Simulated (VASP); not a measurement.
Set up this calculation in VASP 6.6.1, as the native input.

| Quantity | Value |
| --- | --- |
| Task | single point |
| Functional | PBE |
| Potentials or basis | VASP PAW PBE potentials, release 64 (Si, F) |
| Cutoff | 600 eV |
| k mesh | 6 × 6 × 6 |
| Occupations | gaussian, width 0.1 eV |
| Spin | collinear spin |
| Starting moments | [0.0, 1.0] μB |
| Dipole correction | no |
| Further INCAR settings | ALGO = Normal; EDIFF = 1e-06; NBANDS = 16 |

The structure of SiF lies in POSCAR:

```
SiF
1.0
    0.0000000000      2.3492127300      2.3492127300
    2.3492127300      0.0000000000      2.3492127300
    2.3492127300      2.3492127300      0.0000000000
Si F
1 1
Direct
    0.0000000000      0.0000000000      0.0000000000
    0.5000000000      0.5000000000      0.5000000000
```

The cell was generated, and may not be a known phase.

One way to write it, as run:

INCAR

```
SYSTEM = SiF
ALGO = Normal
EDIFF = 1E-6
ENCUT = 600
GGA = PE
GGA_COMPAT = .FALSE.
ISIF = 2
ISMEAR = 0
ISPIN = 2
LASPH = .TRUE.
LCHARG = .FALSE.
LORBIT = 11
LREAL = .FALSE.
LWAVE = .FALSE.
MAGMOM = 0 1
NBANDS = 16
NELM = 200
PREC = Accurate
SIGMA = 0.1
```

KPOINTS

```
k-points
0
G
  6 6 6
  0 0 0
```

Potentials or basis: VASP PAW PBE potentials, release 64 (Si, F).

Launch:

```bash
$ cat potpaw_PBE.64/Si/POTCAR potpaw_PBE.64/F/POTCAR > POTCAR
$ mpirun -np 1 vasp_std > vasp.out
```

It gave:

The pressure is 20.8 GPa and the net moment is 0.00 μB per cell. The valence electrons inside the program's atomic spheres are Si 1.50; F 6.03.

Caveat: the k points lie up to 0.39 Å⁻¹ apart.

It used 15 s of CPU time on 1 thread of Intel Xeon 8481C, with other jobs on the host.
